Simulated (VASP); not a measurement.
Crystal: Ti.

```
Ti
1.0
     0.00000    2.09629    2.09629
     2.09629    0.00000    2.09629
     2.09629    2.09629    0.00000
Ti
1
Direct
  0.00000 0.00000 0.00000
```

This isn't the form of Ti at room conditions, which is hcp.

Base run:

- Program: VASP 6.6.1
- Functional: PBE
- Potentials or basis: VASP PAW PBE potentials, release 64 (Ti_sv)
- Cutoff: 520 eV
- k mesh: 20 × 20 × 20
- Occupations: gaussian, width 0.15 eV
- Spin: collinear spin
- Starting moments: [0.125] μB
- Fixed moment: 0.125 μB

Its results: pressure -5.7 GPa; site moments Ti +0.08 μB.

Question: The run is repeated on the same cell with these changes: fixed moment from 0.125 μB to 0.625 μB; moments at the start from [0.12] to [0.62]. What comes out?

Answer: Pressure -4.9 GPa; site moments Ti +0.42 μB.

Caveats: the cell stands under tension; the total moment is fixed, so each spin has its own Fermi level and the state may be an excited one.

Of two timed runs behind this (PBE single point), the shorter took 75 s of wall time and the longer 82 s, on one MPI rank of Intel Xeon 6975P-C (Granite Rapids). Launch command: `mpirun -np 1 vasp_std > vasp.out`. The hosts were shared with other jobs, which can slow a run.
